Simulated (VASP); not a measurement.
A run of VASP 6.6.1 is set up as follows.

File INCAR:

```
PREC = Accurate
ENCUT = 600
EDIFF = 1E-6
ISMEAR = 0
SIGMA = 0.05
LREAL = False
LASPH = True
NELM = 120
ALGO = Normal
ISIF = 2
LWAVE = False
LCHARG = True
GGA = PE
LELF = True
LVHAR = True
NBANDS = 55
GGA_COMPAT = False
```

Contents of KPOINTS:

```
Automatic mesh
0
Gamma
  6 6 6
```

File POSCAR:

```
In2O3
1.0
    2.7875465222      1.6093907350      4.9184289519
   -2.7875465222      1.6093907350      4.9184289519
    0.0000000000     -3.2187814699      4.9184289519
In O
4 6
Direct
    0.3572021370      0.3572021370      0.3572021370
    0.1427978630      0.1427978630      0.1427978630
    0.6427978630      0.6427978630      0.6427978630
    0.8572021370      0.8572021370      0.8572021370
    0.5465056545      0.9534943455      0.2500000000
    0.2500000000      0.5465056545      0.9534943455
    0.9534943455      0.2500000000      0.5465056545
    0.4534943455      0.0465056545      0.7500000000
    0.7500000000      0.4534943455      0.0465056545
    0.0465056545      0.7500000000      0.4534943455
```

Potentials or basis: VASP PAW PBE potentials, release 64 (In_d, O).

Run with:

```bash
$ cat potpaw_PBE.64/In_d/POTCAR potpaw_PBE.64/O/POTCAR > POTCAR
$ mpirun -np 1 vasp_std > vasp.out
```

Problem. What does it give for the largest force?

Solution. 0.010 eV/Å.

Problem. Predict the band gap on the k mesh.

Solution. 0.96 eV (least direct gap 1.04 eV).

Stress tensor (GPa, compression positive):
```
0.36 0.00 0.00
0.00 0.36 0.00
0.00 0.00 0.22
```

Caveat: spin-orbit coupling is left out, which moves the levels of the heavy elements. A k mesh can miss the band edges.

Cost: the PBE single point behind this (10 atoms in its input) took 8.7 min on one MPI rank of AMD EPYC 9755. The host was shared with other jobs.
